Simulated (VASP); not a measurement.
A run of VASP 6.6.1:

Contents of INCAR:

```
PREC     = Accurate       # precision mode
ENCUT    = 420            # plane-wave cutoff, eV
EDIFF    = 1E-6           # SCF threshold, eV
ISMEAR   = 0              # smearing method
SIGMA    = 0.05           # smearing width, eV
LREAL    = F              # projectors in reciprocal space
LASPH    = T              # aspherical terms in the spheres
NELM     = 120            # most SCF steps
ALGO     = Normal         # electronic algorithm
ISIF     = 2              # what is computed and relaxed
LWAVE    = F              # write WAVECAR
LCHARG   = T              # write CHGCAR
GGA      = PE             # functional
LELF     = T              # ELF
LVHAR    = T            
NBANDS   = 36             # bands
NELECT   = 48.0         
GGA_COMPAT= F
```

Contents of KPOINTS:

```
Automatic mesh
0
Gamma
  4 6 6
```

POSCAR

```
B6P6H
1.0
    0.0000000000      0.0000000000     -5.3056159552
    4.7996152817      2.7710591750      0.0000000000
    0.0000000001     -5.5421183499      0.0000000000
B P H
6 6 1
Direct
    0.4996208853      0.6666666667      0.6666666667
    0.4996208853      0.3333333333      1.0000000000
    0.4996208853      1.0000000000      0.3333333333
    0.9996208853      0.3333333333      0.3333333333
    0.9996208853      1.0000000000      0.6666666667
    0.9996208853      0.6666666667      0.0000000000
    0.1253791147      0.6666666667      0.6666666667
    0.1253791147      0.3333333333      1.0000000000
    0.1253791147      1.0000000000      0.3333333333
    0.6253791147      0.3333333333      0.3333333333
    0.6253791147      1.0000000000      0.6666666667
    0.6253791147      0.6666666667      0.0000000000
    1.8329542186      1.0555555556      0.7777777778
```

Potentials or basis: VASP PAW PBE potentials, release 64 (B, P, H).

Command:

```console
$ cat potpaw_PBE.64/B/POTCAR potpaw_PBE.64/P/POTCAR potpaw_PBE.64/H/POTCAR > POTCAR
$ mpirun -np 1 vasp_std > vasp.out
```

Hardware: 1 thread of Oxide Virtual Turin-like Processor, on a shared host.

Q: Estimate the wall time of this run.

A: Run time: 3.1 min on 1 thread of Oxide Virtual Turin-like Processor, with other jobs on the host, peak memory 0.32 GiB. Counts: scf iterations 14, k points 76.
